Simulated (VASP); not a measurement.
# LaNiH3 (P1) in VASP: single point with r2SCAN

Aim: the single point of LaNiH3 with r2SCAN.

Program: VASP 6.6.1. These are calculated values, not measurements. Logs are shortened: lines on timing, memory, paths and dates and some standing lists are left out, and cuts for length are marked.

**1. The cell of the first run**

The typed cell holds 5 atoms: a = 3.649 Å, b = 3.527 Å, c = 3.631 Å, α = 90.14°, β = 86.66°, γ = 90.20°.

**2. Single point, r2SCAN**

POSCAR reads:

```
LaNiH3
1.0
    3.6470410000     -0.0061130000      0.1059150000
   -0.0061130000      3.5268680000     -0.0043450000
    0.1059150000     -0.0043450000      3.6296540000
Ni La H
1 1 3
Direct
    0.9949240000      0.0042100000      0.9715110000
    0.4669860000      0.5039890000      0.4905440000
    0.4753510000      0.9972100000      0.0401990000
    0.0025370000      0.5010060000      0.9633850000
    0.9780440000      0.9977310000      0.5074330000
```

INCAR.step1 reads:

```
SYSTEM = LaNiH3
PREC = Accurate
ENCUT = 660
ISMEAR = -1
SIGMA = 0.1
LREAL = .False.
LASPH = .True.
NELM = 200
NBANDS = 20
GGA = PE
ALGO = Normal
EDIFF = 1E-5
LWAVE = .True.
LCHARG = .False.
GGA_COMPAT = .False.
LMAXMIX = 6
```

INCAR.step2 reads:

```
SYSTEM = LaNiH3
PREC = Accurate
ENCUT = 660
EDIFF = 1E-6
ISMEAR = -1
SIGMA = 0.1
LREAL = .False.
LASPH = .True.
NELM = 200
ALGO = Normal
ISIF = 2
LWAVE = .False.
LCHARG = .True.
METAGGA = R2SCAN
LMIXTAU = .True.
LELF = .True.
LVHAR = .True.
NBANDS = 20
ISTART = 1
GGA_COMPAT = .False.
LMAXMIX = 6
```

KPOINTS reads:

```
Automatic mesh
0
Gamma
  5 5 5
  0.5 0 0.5
```

Potentials or basis: VASP PAW PBE potentials, release 64 (Ni, La, H).

The run is started by

```sh
> cat potpaw_PBE.64/Ni/POTCAR potpaw_PBE.64/La/POTCAR potpaw_PBE.64/H/POTCAR > POTCAR
> cp INCAR.step1 INCAR
> mpirun -np 1 vasp_std > vasp.out
> cp INCAR.step2 INCAR
> mpirun -np 1 vasp_std > vasp.out
```

OUTCAR:

```text
SYSTEM = LaNiH3
   PREC = Accurate
   ENCUT = 660
   EDIFF = 1E-6
   ISMEAR = -1
   LREAL = .False.
   LASPH = .True.
   NELM = 200
   ISIF = 2
   METAGGA = R2SCAN
   ISTART = 1

 ion  position               nearest neighbor table
   1  0.995  0.004  0.972-   5 1.69   4 1.75   4 1.78   3 1.79   3 1.90   5 1.94   2 2.96   2 2.96
                             2 3.15   2 3.15   2 3.16   2 3.17   2 3.20   2 3.21
   2  0.467  0.504  0.491-   1 2.96   1 2.96   1 3.15   1 3.15   1 3.16   1 3.17   1 3.20   1 3.21

   3  0.475  0.997  0.040-   1 1.79   1 1.90
   4  0.003  0.501  0.963-   1 1.75   1 1.78
   5  0.978  0.998  0.507-   1 1.69   1 1.94

  LATTYP: Found a triclinic cell.
 ALAT       =     3.6485837542
 B/A-ratio  =     0.9952359162
 C/A-ratio  =     0.9666424596
 COS(alpha) =     0.0024785702
 COS(beta)  =     0.0034437328
 COS(gamma) =     0.0581744021

  Lattice vectors:

 A1 = (   3.6470410000,  -0.0061130000,   0.1059150000)
 A2 = (   0.1059150000,  -0.0043450000,   3.6296540000)
 A3 = (   0.0061130000,  -3.5268680000,   0.0043450000)

Analysis of symmetry for initial positions (statically):
=====================================================================
 Subroutine PRICEL returns:
 Original cell was already a primitive cell.

 Routine SETGRP: Setting up the symmetry group for a
 triclinic supercell.

 Subroutine GETGRP returns: Found  1 space group operations
 (whereof  1 operations were pure point group operations)
 out of a pool of  2 trial point group operations.

The static configuration has the point symmetry C_1 .

Analysis of symmetry for dynamics (positions and initial velocities):
=====================================================================
 Subroutine PRICEL returns:
 Original cell was already a primitive cell.

 Routine SETGRP: Setting up the symmetry group for a
 triclinic supercell.

 Subroutine GETGRP returns: Found  1 space group operations
 (whereof  1 operations were pure point group operations)
 out of a pool of  2 trial point group operations.

The dynamic configuration has the point symmetry C_1 .

 Subroutine INISYM returns: Found  1 space group operations
 (whereof  1 operations are pure point group operations),
 and found     1 'primitive' translations

----------------------------------------------------------------------------------------

                                     Primitive cell

  volume of cell :      46.6471

  direct lattice vectors                    reciprocal lattice vectors
     3.647041000 -0.006113000  0.105915000     0.274428214  0.000465792 -0.008007386
    -0.006113000  3.526868000 -0.004345000     0.000465792  0.283538897  0.000325828
     0.105915000 -0.004345000  3.629654000    -0.008007386  0.000325828  0.275742404

  length of vectors
     3.648583754  3.526875974  3.631201595     0.274545406  0.283539467  0.275858836

  position of ions in fractional coordinates (direct lattice)
     0.994924000  0.004210000  0.971511000
     0.466986000  0.503989000  0.490544000
     0.475351000  0.997210000  0.040199000
     0.002537000  0.501006000  0.963385000
     0.978044000  0.997731000  0.507433000

  ion indices of the primitive-cell ions
   primitive index   ion index
                 1           1
                 2           2
                 3           3
                 4           4
                 5           5

----------------------------------------------------------------------------------------

 KPOINTS: Automatic mesh

Automatic generation of k-mesh.
 Grid dimensions read from file:
 generate k-points for:    5    5    5

 Generating k-lattice:

  Cartesian coordinates                     Fractional coordinates (reciprocal lattice)
     0.054885643  0.000093158 -0.001601477     0.200000000 -0.000000000  0.000000000
     0.000093158  0.056707779  0.000065166    -0.000000000  0.200000000 -0.000000000
    -0.001601477  0.000065166  0.055148481     0.000000000  0.000000000  0.200000000

  Length of vectors
     0.054909081  0.056707893  0.055171767

  Shift w.r.t. Gamma in fractional coordinates (k-lattice)
     0.500000000  0.000000000  0.500000000

 Subroutine IBZKPT returns following result:
 ===========================================

 Found     63 irreducible k-points:

 Following reciprocal coordinates:
            Coordinates               Weight
  0.100000 -0.000000  0.100000      2.000000
  0.300000  0.000000  0.100000      2.000000
  0.500000 -0.000000  0.100000      2.000000
 -0.300000  0.000000  0.100000      2.000000
 -0.100000  0.000000  0.100000      2.000000
  0.100000  0.200000  0.100000      2.000000
[... 16 lines left out ...]
  0.500000 -0.200000  0.100000      2.000000
 -0.300000 -0.200000  0.100000      2.000000
 [... further k-points ...]
   k-points           NKPTS =     63   k-points in BZ     NKDIM =     63   number of bands    NBANDS=     20
   number of dos      NEDOS =    301   number of ions     NIONS =      5
   total plane-waves  NPLWV =  28800
   dimension x,y,z NGX =    32 NGY =   30 NGZ =   30
   dimension x,y,z NGXF=    64 NGYF=   60 NGZF=   60
   ions per type =               1   1   3
   NGX,Y,Z   is equivalent  to a cutoff of  14.58, 14.14, 13.73 a.u.
   NGXF,Y,Z  is equivalent  to a cutoff of  29.16, 28.28, 27.47 a.u.
 SYSTEM =  LaNiH3
   PREC   = accura    normal or accurate (medium, high low for compatibility)
   ISTART =      1    job   : 0-new  1-cont  2-samecut
   ICHARG =      0    charge: 1-file 2-atom 10-const
   ISPIN  =      1    spin polarized calculation?
   LNONCOLLINEAR =      F non collinear calculations
   LSORBIT =      F    spin-orbit coupling
   LASPH  =      T    aspherical Exc in radial PAW
   ENCUT  =  660.0 eV  48.51 Ry    6.96 a.u.   7.64  7.39  7.61*2*pi/ulx,y,z
   NELM   =    200;   NELMIN=  2; NELMDL=  0     # of ELM steps
   EDIFF  = 0.1E-05   stopping-criterion for ELM
   LREAL  =      F    real-space projection
   EDIFFG = 0.1E-04   stopping-criterion for IOM
   NSW    =      0    number of steps for IOM
   IBRION =     -1    ionic relax: 0-MD 1-quasi-New 2-CG
   NFREE  =      0    steps in history (QN), initial steepest desc. (CG)
   ISIF   =      2    stress and relaxation
   ISYM   =      2    0-nonsym 1-usesym 2-fastsym
   POTIM  = 0.5000    time-step for ionic-motion
   TEBEG  =    0.0;   TEEND  =   0.0 temperature during run
   PSTRESS=    0.0 pullay stress
   NELECT =      24.0000    total number of electrons
   NUPDOWN=      -1.0000    fix difference up-down
   EMIN   =  10.00;   EMAX   =-10.00  energy-range for DOS
   EFERMI =   0.00;   METHOD = LEGACY
   ISMEAR =    -1;   SIGMA  =   0.10  broadening in eV -4-tet -1-fermi 0-gaus
   EFERMI_NEDOS =   21; number of points for ismear=-14 and -15
   IALGO  =     38    algorithm
   IMIX   =      4    mixing-type and parameters
     AMIX     =   0.40;   BMIX     =  1.00
     AMIX_MAG =   1.60;   BMIX_MAG =  1.00
  volume/ion in A,a.u.               =       9.33        62.96
  Fermi-wavevector in a.u.,A,eV,Ry     =   1.311808  2.478957 23.413448  1.720840
  Thomas-Fermi vector in A             =   2.442244
   LORBIT       =      0    0 simple, 1 ext, 2 COOP (PROOUT), +10 PAW based schemes
   METAGGA = R2SCAN    functional components
   LHFCALC =     F    Hartree Fock is set to
   AEXX    =    0.0000 exact exchange contribution
   IVDW    =     0    specifies the selected vdW correction
   LEPSILON=     F    determine dielectric tensor
   LRPA    =     F    only Hartree local field effects (RPA)
 non-spin polarized calculation
  energy-cutoff  :      660.00
  volume of cell :       46.65
 maximum number of plane-waves:      1822
 NGX is ok and might be reduce to    32
   NGX = 15   NGY = 15   NGZ = 15

 number of electron      23.9999996 magnetization

 Free energy of the ion-electron system (eV)
  ---------------------------------------------------
  ext. energy  EPLUGINS =         0.00000000
  ---------------------------------------------------
  free energy    TOTEN  =       -54.31344381 eV

  energy without entropy =      -54.26942079  energy(sigma->0) =      -54.29143230

 E-fermi :   9.9626     XC(G=0): -12.0966

 val. band max:        9.9388158695   @ k =   0.1000   0.4000   0.1000
 cond. band min:      10.0179365373   @ k =   0.1000  -0.0000   0.1000
 fundamental gap:      0.0791206678
 Fermi energy:         9.9625753998

 k-point     1 :       0.1000   -0.0000    0.1000
  band No.  band energies     occupation
      1     -24.2651      2.00000
      2      -7.3854      2.00000
      3      -7.3259      2.00000
      4      -7.0466      2.00000
      5       0.2510      2.00000
      6       3.3735      2.00000
[... 12 lines left out ...]
     19      12.5574      0.00000
     20      13.3740      0.00000

 k-point     2 :       0.3000    0.0000    0.1000
  band No.  band energies     occupation
      1     -24.2027      2.00000
      2      -8.1396      2.00000
      3      -7.2702      2.00000
      4      -6.9873      2.00000
      5       1.4144      2.00000
      6       3.5496      2.00000
[... 12 lines left out ...]
     19      12.5693      0.00000
     20      12.8442      0.00000

 k-point     3 :       0.5000   -0.0000    0.1000
  band No.  band energies     occupation
      1     -24.1624      2.00000
      2      -8.5667      2.00000
      3      -7.2369      2.00000
      4      -6.9506      2.00000
      5       2.7466      2.00000
      6       3.2131      2.00000
[... 12 lines left out ...]
     19      12.6143      0.00000
     20      12.6758      0.00000

 k-point     4 :      -0.3000    0.0000    0.1000
  band No.  band energies     occupation
      1     -24.2011      2.00000
      2      -8.1719      2.00000
      3      -7.2905      2.00000
      4      -6.9882      2.00000
      5       1.5635      2.00000
      6       3.6836      2.00000
[... 12 lines left out ...]
     19      12.6019      0.00000
     20      12.8205      0.00000

 k-point     5 :      -0.1000    0.0000    0.1000
  band No.  band energies     occupation
      1     -24.2641      2.00000
      2      -7.4583      2.00000
      3      -7.2891      2.00000
      4      -7.0471      2.00000
      5       0.3217      2.00000
      6       3.4377      2.00000
[... 12 lines left out ...]
     19      12.5726      0.00000
     20      13.6461      0.00000

 k-point     6 :       0.1000    0.2000    0.1000
  band No.  band energies     occupation
      1     -24.2119      2.00000
      2      -7.6976      2.00000
      3      -7.3234      2.00000
      4      -7.2473      2.00000
      5       0.9552      2.00000
      6       3.6542      2.00000
[... 12 lines left out ...]
     19      12.5460      0.00000
     20      13.1694      0.00000

 k-point     7 :       0.3000    0.2000    0.1000
  band No.  band energies     occupation
      1     -24.1518      2.00000
      2      -8.0383      2.00000
      3      -7.5589      2.00000
      4      -7.2014      2.00000
      5       1.8539      2.00000
      6       3.6177      2.00000
[... 12 lines left out ...]
     19      12.5382      0.00000
     20      12.8949      0.00000
[... 277 lines left out ...]
 k-point    20 :      -0.1000   -0.4000    0.1000
  band No.  band energies     occupation
      1     -24.1232      2.00000
      2      -8.5384      2.00000
      3      -7.2660      2.00000
      4      -7.1275      2.00000
      5       2.4318      2.00000
      6       3.7495      2.00000
[... 12 lines left out ...]
     19      12.5774      0.00000
     20      12.7399      0.00000

 k-point    21 :       0.1000   -0.2000    0.1000
  band No.  band energies     occupation
      1     -24.2121      2.00000
      2      -7.6940      2.00000
      3      -7.3221      2.00000
      4      -7.2471      2.00000
      5       0.9463      2.00000
      6       3.6486      2.00000
[... 12 lines left out ...]
     19      12.5427      0.00000
     20      13.1710      0.00000

 k-point    22 :       0.3000   -0.2000    0.1000
  band No.  band energies     occupation
      1     -24.1521      2.00000
      2      -8.0355      2.00000
      3      -7.5557      2.00000
      4      -7.2011      2.00000
      5       1.8365      2.00000
      6       3.6106      2.00000
[... 12 lines left out ...]
     19      12.5358      0.00000
     20      12.8951      0.00000

 k-point    23 :       0.5000   -0.2000    0.1000
  band No.  band energies     occupation
      1     -24.1133      2.00000
      2      -8.4318      2.00000
      3      -7.4900      2.00000
      4      -7.1672      2.00000
      5       2.5994      2.00000
      6       3.6831      2.00000
[... 12 lines left out ...]
     19      12.6412      0.00000
     20      12.7345      0.00000

 k-point    24 :      -0.3000   -0.2000    0.1000
  band No.  band energies     occupation
      1     -24.1505      2.00000
      2      -8.0668      2.00000
      3      -7.5542      2.00000
      4      -7.2198      2.00000
      5       1.9799      2.00000
      6       3.6270      2.00000
[... 12 lines left out ...]
     19      12.5639      0.00000
     20      12.8291      0.00000

 [... further k-points ...]
[... 5 lines left out ...]
  --------------------------------------------------------------------------------------
  -------------------------------------------------------------------------------------
  Total        2.1159712      3.0945875      2.6306336      0.0248512     -0.0650801     -0.7213804
  in kB       72.6767160    106.2889983     90.3536938      0.8535578     -2.2352882    -24.7770653
  external PRESSURE =      89.7731360 kB  Pullay stress =       0.0000000 kB

 VOLUME and BASIS-vectors are now :
 -----------------------------------------------------------------------------
  energy-cutoff  :      660.00
  volume of cell :       46.65
      direct lattice vectors                 reciprocal lattice vectors
     3.647041000 -0.006113000  0.105915000     0.274428214  0.000465792 -0.008007386
    -0.006113000  3.526868000 -0.004345000     0.000465792  0.283538897  0.000325828
     0.105915000 -0.004345000  3.629654000    -0.008007386  0.000325828  0.275742404

 POSITION                                       TOTAL-FORCE (eV/Angst)
 -----------------------------------------------------------------------------------
      3.73140      0.00454      3.63161        -0.017531     -0.034059      0.125796
      1.75199      1.77252      1.82778         0.429415     -0.097204      0.152507
      1.73179      3.51395      0.19192         0.024407      0.064151     -0.525199
      0.10823      1.76278      3.49485        -0.366044      0.011717      0.416311
      3.61461      3.51068      1.94106        -0.070246      0.055395     -0.169415
 -----------------------------------------------------------------------------------
    total drift:                                0.000242      0.001232     -0.001177

  FREE ENERGIE OF THE ION-ELECTRON SYSTEM (eV)
  ---------------------------------------------------
  free  energy   TOTEN  =       -54.3134438136 eV

  energy  without entropy=      -54.2694207919  energy(sigma->0) =      -54.29143230
```

It took 5.2 min on 1 thread of Intel Xeon (Emerald Rapids), shared host; peak memory 0.26 GiB.

Results:

```
Free energy            : -54.3134 eV
Pressure               : 9.0 GPa
Largest force          : 0.554 eV/Å
Band gap on the k mesh : zero (bands 12 and 13 overlap by 0.65 eV)
```

Forces on the atoms (eV/Å):
```
Ni  -0.018 -0.034  0.126
La   0.429 -0.097  0.153
H    0.024  0.064 -0.525
H   -0.366  0.012  0.416
H   -0.070  0.055 -0.169
```

Caveat: the cell stands under pressure; the PAW data sets were made with another functional, which shifts forces and pressure a little; spin-orbit coupling is left out, which moves the levels of the heavy elements.

The gap in the log of VASP goes by the Fermi energy; the results here count the filled bands.